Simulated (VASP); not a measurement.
A run of VASP 6.6.1 is set up as follows.

Contents of INCAR:

```
SYSTEM = SiO
PREC = Accurate
ENCUT = 520
EDIFF = 1E-6
ISMEAR = 0
SIGMA = 0.1
LREAL = .FALSE.
LASPH = .TRUE.
NELM = 80
ALGO = Normal
ISIF = 2
LWAVE = .FALSE.
LCHARG = .FALSE.
GGA = PE
NBANDS = 18
```

KPOINTS

```
Automatic mesh
0
G
  6 6 2
  0 0 0
```

File POSCAR:

```
SiO
1.0
    2.9641466119      0.0000000000      0.0000000000
   -1.4820733060      2.5670262664      0.0000000000
    0.0000000000      0.0000000000      7.8853190196
Si O
2 2
Direct
    0.3333333333      0.6666666667      0.2500000000
    0.6666666667      0.3333333333      0.7500000000
    0.3333333333      0.6666666667      0.7500000000
    0.6666666667      0.3333333333      0.2500000000
```

Potentials or basis: VASP PAW PBE potentials, release 64 (Si, O).

Run with:

```bash
$ cat potpaw_PBE.64/Si/POTCAR potpaw_PBE.64/O/POTCAR > POTCAR
$ mpirun -np 1 vasp_std > vasp.out
```

Question: Predict the band gap on the k mesh.

Answer: Zero (bands 10 and 11 overlap by 0.58 eV).

Question: Estimate the pressure.

Answer: 30.4 GPa.

Stress tensor (GPa, compression positive):
```
48.63  0.00  0.00
 0.00 48.63  0.00
 0.00  0.00 -6.01
```

Caveat: the k points lie up to 0.41 Å⁻¹ apart, too coarse for converged energies and pressures of a metal.

The PBE single point behind this (4 atoms in its input) took 7.5 s (wall time) on one MPI rank of Intel Xeon 6975P-C (Granite Rapids). The host was shared, so the time is rough.
